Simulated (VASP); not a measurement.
# Zn2S (I4/mcm) in VASP: single point with PBE

Aim: the single point of Zn2S with PBE.

Everything below comes from runs of VASP 6.6.1. Logs are shortened: lines on timing, memory, paths and dates and some standing lists are left out, and cuts for length are marked.

**1. The cell of the first run**

The structure is tetragonal, space group I4/mcm (No. 140). The conventional cell has a = 5.340 Å, b = 5.340 Å, c = 7.185 Å, α = 90.00°, β = 90.00°, γ = 90.00°. Within 3.3 Å of Zn (site symmetry m2m) lie 5 Zn at 2.53 to 2.81 Å and 4 S at 2.68 Å. S (site symmetry 422) has 8 Zn at 2.68 Å and 2 S at 3.59 Å within 3.6 Å.

The cell was generated, and may not be a known phase.

**2. Single point, PBE**

INCAR reads:

```
SYSTEM = Zn2S
PREC = Accurate ; ENCUT = 500
EDIFF = 1E-6 ; ISMEAR = 0
SIGMA = 0.2 ; LREAL = .False.
LASPH = .True. ; NELM = 120
ALGO = Normal ; ISIF = 2
LWAVE = .False. ; LCHARG = .False.
GGA = PE ; NBANDS = 39
GGA_COMPAT = .False.
```

KPOINTS reads:

```
regular mesh
0
Gamma
  4 4 4
  0 0 0
```

POSCAR reads:

```
Zn2S
1.0
   -2.6699105725      2.6699105725      3.5924979891
    2.6699105725     -2.6699105725      3.5924979891
    2.6699105725      2.6699105725     -3.5924979891
Zn S
4 2
Direct
    0.6678130190      0.1678130190      0.8356260380
    0.3321869810      0.8321869810      0.1643739620
    0.8321869810      0.6678130190      0.5000000000
    0.1678130190      0.3321869810      0.5000000000
    0.7500000000      0.7500000000      0.0000000000
    0.2500000000      0.2500000000      0.0000000000
```

Potentials or basis: VASP PAW PBE potentials, release 64 (Zn, S).

On the command line:

```bash
cat potpaw_PBE.64/Zn/POTCAR potpaw_PBE.64/S/POTCAR > POTCAR
mpirun -np 1 vasp_std > vasp.out
```

OUTCAR:

```text
SYSTEM = Zn2S
   PREC = Accurate
   ENCUT = 500
   EDIFF = 1E-6
   ISMEAR = 0
   LREAL = .False.
   LASPH = .True.
   NELM = 120
   ISIF = 2
   GGA = PE

 ion  position               nearest neighbor table
   1  0.668  0.168  0.836-   2 2.53   5 2.68   6 2.68   6 2.68   5 2.68   4 2.81   3 2.81   3 2.81
                             4 2.81
   2  0.332  0.832  0.164-   1 2.53   6 2.68   5 2.68   5 2.68   6 2.68   3 2.81   4 2.81   4 2.81
                             3 2.81
   3  0.832  0.668  0.500-   4 2.53   6 2.68   5 2.68   5 2.68   6 2.68   2 2.81   1 2.81   2 2.81
                             1 2.81
   4  0.168  0.332  0.500-   3 2.53   5 2.68   6 2.68   6 2.68   5 2.68   2 2.81   2 2.81   1 2.81
                             1 2.81
   5  0.750  0.750  0.000-   2 2.68   1 2.68   1 2.68   2 2.68   3 2.68   3 2.68   4 2.68   4 2.68

   6  0.250  0.250  0.000-   2 2.68   1 2.68   1 2.68   2 2.68   4 2.68   4 2.68   3 2.68   3 2.68

  LATTYP: Found a body centered tetragonal cell.
 ALAT       =     5.3398211450
 C/A-ratio  =     1.3455499319

  Lattice vectors:

 A1 = (  -2.6699105725,   2.6699105725,   3.5924979891)
 A2 = (   2.6699105725,  -2.6699105725,   3.5924979891)
 A3 = (   2.6699105725,   2.6699105725,  -3.5924979891)

Analysis of symmetry for initial positions (statically):
=====================================================================
 Subroutine PRICEL returns:
 Original cell was already a primitive cell.

 Routine SETGRP: Setting up the symmetry group for a
 body centered tetragonal supercell.

 Subroutine GETGRP returns: Found 16 space group operations
 (whereof  8 operations were pure point group operations)
 out of a pool of 16 trial point group operations.

The static configuration has the point symmetry C_4h.
 The point group associated with its full space group is D_4h.

Analysis of symmetry for dynamics (positions and initial velocities):
=====================================================================
 Subroutine PRICEL returns:
 Original cell was already a primitive cell.

 Routine SETGRP: Setting up the symmetry group for a
 body centered tetragonal supercell.

 Subroutine GETGRP returns: Found 16 space group operations
 (whereof  8 operations were pure point group operations)
 out of a pool of 16 trial point group operations.

The dynamic configuration has the point symmetry C_4h.
 The point group associated with its full space group is D_4h.

 Subroutine INISYM returns: Found 16 space group operations
 (whereof  8 operations are pure point group operations),
 and found     1 'primitive' translations

----------------------------------------------------------------------------------------

                                     Primitive cell

  volume of cell :     102.4354

  direct lattice vectors                    reciprocal lattice vectors
    -2.669910573  2.669910573  3.592497989     0.000000000  0.187272190  0.139178923
     2.669910573 -2.669910573  3.592497989     0.187272190  0.000000000  0.139178923
     2.669910573  2.669910573 -3.592497989     0.187272190  0.187272190  0.000000000

  length of vectors
     5.211802637  5.211802637  5.211802637     0.233327336  0.233327336  0.264842871

  position of ions in fractional coordinates (direct lattice)
     0.667813019  0.167813019  0.835626038
     0.332186981  0.832186981  0.164373962
     0.832186981  0.667813019  0.500000000
     0.167813019  0.332186981  0.500000000
     0.750000000  0.750000000  0.000000000
     0.250000000  0.250000000  0.000000000

  ion indices of the primitive-cell ions
   primitive index   ion index
                 1           1
                 2           2
                 3           3
                 4           4
                 5           5
                 6           6

----------------------------------------------------------------------------------------

 KPOINTS: regular mesh

Automatic generation of k-mesh.
 Grid dimensions read from file:
 generate k-points for:    4    4    4

 Generating k-lattice:

  Cartesian coordinates                     Fractional coordinates (reciprocal lattice)
     0.000000000  0.046818047  0.034794731     0.250000000  0.000000000  0.000000000
     0.046818047  0.000000000  0.034794731     0.000000000  0.250000000  0.000000000
     0.046818047  0.046818047  0.000000000     0.000000000  0.000000000  0.250000000

  Length of vectors
     0.058331834  0.058331834  0.066210718

  Shift w.r.t. Gamma in fractional coordinates (k-lattice)
     0.000000000  0.000000000  0.000000000

 Subroutine IBZKPT returns following result:
 ===========================================

 Found     13 irreducible k-points:

 Following reciprocal coordinates:
            Coordinates               Weight
  0.000000  0.000000  0.000000      1.000000
  0.250000 -0.000000  0.000000      8.000000
  0.500000 -0.000000  0.000000      4.000000
  0.250000  0.250000  0.000000      8.000000
  0.500000  0.250000  0.000000     16.000000
 -0.250000  0.250000  0.000000      4.000000
  0.500000  0.500000  0.000000      2.000000
  0.250000  0.250000  0.250000      2.000000
 -0.250000  0.250000  0.250000      4.000000
  0.500000  0.500000  0.250000      4.000000
 -0.250000  0.500000  0.250000      8.000000
 -0.250000 -0.250000  0.250000      2.000000
  0.500000  0.500000  0.500000      1.000000
   k-points           NKPTS =     13   k-points in BZ     NKDIM =     13   number of bands    NBANDS=     39
   number of dos      NEDOS =    301   number of ions     NIONS =      6
   total plane-waves  NPLWV =  64000
   dimension x,y,z NGX =    40 NGY =   40 NGZ =   40
   dimension x,y,z NGXF=    80 NGYF=   80 NGZF=   80
   ions per type =               4   2
   NGX,Y,Z   is equivalent  to a cutoff of  12.76, 12.76, 12.76 a.u.
   NGXF,Y,Z  is equivalent  to a cutoff of  25.52, 25.52, 25.52 a.u.
 SYSTEM =  Zn2S
   PREC   = accura    normal or accurate (medium, high low for compatibility)
   ISTART =      0    job   : 0-new  1-cont  2-samecut
   ICHARG =      2    charge: 1-file 2-atom 10-const
   ISPIN  =      1    spin polarized calculation?
   LNONCOLLINEAR =      F non collinear calculations
   LSORBIT =      F    spin-orbit coupling
   LASPH  =      T    aspherical Exc in radial PAW
   ENCUT  =  500.0 eV  36.75 Ry    6.06 a.u.   9.50  9.50  9.50*2*pi/ulx,y,z
   NELM   =    120;   NELMIN=  2; NELMDL= -5     # of ELM steps
   EDIFF  = 0.1E-05   stopping-criterion for ELM
   LREAL  =      F    real-space projection
   EDIFFG = 0.1E-04   stopping-criterion for IOM
   NSW    =      0    number of steps for IOM
   IBRION =     -1    ionic relax: 0-MD 1-quasi-New 2-CG
   NFREE  =      0    steps in history (QN), initial steepest desc. (CG)
   ISIF   =      2    stress and relaxation
   ISYM   =      2    0-nonsym 1-usesym 2-fastsym
   POTIM  = 0.5000    time-step for ionic-motion
   TEBEG  =    0.0;   TEEND  =   0.0 temperature during run
   PSTRESS=    0.0 pullay stress
   NELECT =      60.0000    total number of electrons
   NUPDOWN=      -1.0000    fix difference up-down
   EMIN   =  10.00;   EMAX   =-10.00  energy-range for DOS
   EFERMI =   0.00;   METHOD = LEGACY
   ISMEAR =     0;   SIGMA  =   0.20  broadening in eV -4-tet -1-fermi 0-gaus
   EFERMI_NEDOS =   21; number of points for ismear=-14 and -15
   IALGO  =     38    algorithm
   IMIX   =      4    mixing-type and parameters
     AMIX     =   0.40;   BMIX     =  1.00
     AMIX_MAG =   1.60;   BMIX_MAG =  1.00
  volume/ion in A,a.u.               =      17.07       115.21
  Fermi-wavevector in a.u.,A,eV,Ry     =   1.369752  2.588456 25.527529  1.876220
  Thomas-Fermi vector in A             =   2.495599
   LORBIT       =      0    0 simple, 1 ext, 2 COOP (PROOUT), +10 PAW based schemes
   GGA     = PE    functional components
   LHFCALC =     F    Hartree Fock is set to
   AEXX    =    0.0000 exact exchange contribution
   IVDW    =     0    specifies the selected vdW correction
   LEPSILON=     F    determine dielectric tensor
   LRPA    =     F    only Hartree local field effects (RPA)
 non-spin polarized calculation
 Gauss-broadening in eV      SIGMA  =   0.20
  energy-cutoff  :      500.00
  volume of cell :      102.44
 maximum number of plane-waves:      2621
 NGX is ok and might be reduce to    40

 number of electron      60.0000074 magnetization

 Free energy of the ion-electron system (eV)
  ---------------------------------------------------
  ext. energy  EPLUGINS =         0.00000000
  ---------------------------------------------------
  free energy    TOTEN  =       -13.35647415 eV

  energy without entropy =      -13.30316303  energy(sigma->0) =      -13.32981859

 E-fermi :   3.6972     XC(G=0): -10.7224

 val. band max:        3.6961354195   @ k =   0.5000   0.2500   0.0000
 cond. band min:       4.2061267131   @ k =  -0.2500   0.2500   0.0000
 fundamental gap:      0.5099912936
 Fermi energy:         3.6972276901

 k-point     1 :       0.0000    0.0000    0.0000
  band No.  band energies     occupation
      1     -10.4447      2.00000
      2      -8.9448      2.00000
      3      -4.0381      2.00000
      4      -3.7677      2.00000
      5      -3.7677      2.00000
      6      -3.6837      2.00000
[... 31 lines left out ...]
     38      11.3543      0.00000
     39      13.1908      0.00000

 k-point     2 :       0.2500   -0.0000    0.0000
  band No.  band energies     occupation
      1     -10.1890      2.00000
      2      -9.1045      2.00000
      3      -4.0587      2.00000
      4      -3.8485      2.00000
      5      -3.7901      2.00000
      6      -3.7654      2.00000
[... 31 lines left out ...]
     38      10.8911      0.00000
     39      11.3221      0.00000

 k-point     3 :       0.5000   -0.0000    0.0000
  band No.  band energies     occupation
      1      -9.5991      2.00000
      2      -9.5991      2.00000
      3      -3.9723      2.00000
      4      -3.9723      2.00000
      5      -3.9134      2.00000
      6      -3.9134      2.00000
[... 31 lines left out ...]
     38      10.2259      0.00000
     39      10.9734      0.00000

 k-point     4 :       0.2500    0.2500    0.0000
  band No.  band energies     occupation
      1      -9.8022      2.00000
      2      -9.3708      2.00000
      3      -4.0858      2.00000
      4      -4.0218      2.00000
      5      -3.8232      2.00000
      6      -3.7440      2.00000
[... 31 lines left out ...]
     38       9.8403      0.00000
     39      10.8634      0.00000
[... 292 lines left out ...]
     38      10.6167      0.00000
     39      10.8017      0.00000

 k-point    12 :      -0.2500   -0.2500    0.2500
  band No.  band energies     occupation
      1     -10.0230      2.00000
      2      -9.1693      2.00000
      3      -4.2180      2.00000
      4      -3.8617      2.00000
      5      -3.8617      2.00000
      6      -3.7907      2.00000
[... 31 lines left out ...]
     38       9.9326      0.00000
     39      10.7307      0.00000

 k-point    13 :       0.5000    0.5000    0.5000
  band No.  band energies     occupation
      1      -9.4505      2.00000
      2      -9.3711      2.00000
      3      -5.0663      2.00000
      4      -3.9041      2.00000
      5      -3.9041      2.00000
      6      -3.9005      2.00000
[... 31 lines left out ...]
     38       8.1549      0.00000
     39       9.9249      0.00000

------------------------ aborting loop because EDIFF is reached ----------------------------------------

  FORCE on cell =-STRESS in cart. coord.  units (eV):
  Direction    XX          YY          ZZ          XY          YZ          ZX
  --------------------------------------------------------------------------------------
  -------------------------------------------------------------------------------------
  Total        0.2194218      0.2194218      0.5013625      0.0000000     -0.0000000      0.0000000
  in kB        3.4319450      3.4319450      7.8417413      0.0000000     -0.0000000      0.0000000
  external PRESSURE =       4.9018771 kB  Pullay stress =       0.0000000 kB

 VOLUME and BASIS-vectors are now :
 -----------------------------------------------------------------------------
  energy-cutoff  :      500.00
  volume of cell :      102.44
      direct lattice vectors                 reciprocal lattice vectors
    -2.669910573  2.669910573  3.592497989     0.000000000  0.187272190  0.139178923
     2.669910573 -2.669910573  3.592497989     0.187272190  0.000000000  0.139178923
     2.669910573  2.669910573 -3.592497989     0.187272190  0.187272190  0.000000000

 POSITION                                       TOTAL-FORCE (eV/Angst)
 -----------------------------------------------------------------------------------
      0.89609      3.56600      0.00000         0.000096      0.000096      0.000000
      1.77382     -0.89609      3.59250        -0.000096     -0.000096     -0.000000
      0.89609      1.77382      3.59250         0.000096     -0.000096     -0.000000
      1.77382      0.89609      0.00000        -0.000096      0.000096     -0.000000
      0.00000      0.00000      5.38875        -0.000000     -0.000000     -0.000000
      0.00000      0.00000      1.79625        -0.000000      0.000000     -0.000000
 -----------------------------------------------------------------------------------
    total drift:                                0.000000     -0.000000      0.000000

  FREE ENERGIE OF THE ION-ELECTRON SYSTEM (eV)
  ---------------------------------------------------
  free  energy   TOTEN  =       -13.3564741538 eV

  energy  without entropy=      -13.3031630252  energy(sigma->0) =      -13.32981859
```

Wall time 50 s (1 thread of Intel Xeon 8259CL, shared host); peak memory 0.24 GiB.

Results:

| Quantity | Value |
| --- | --- |
| Free energy | -13.3565 eV |
| Pressure | 0.5 GPa |
| Band gap on the k mesh | zero (bands 30 and 31 overlap by 2.34 eV) |

Caveat: the k points lie up to 0.37 Å⁻¹ apart, too coarse for converged energies and pressures of a metal.

The gap in the log of VASP goes by the Fermi energy; the results here count the filled bands.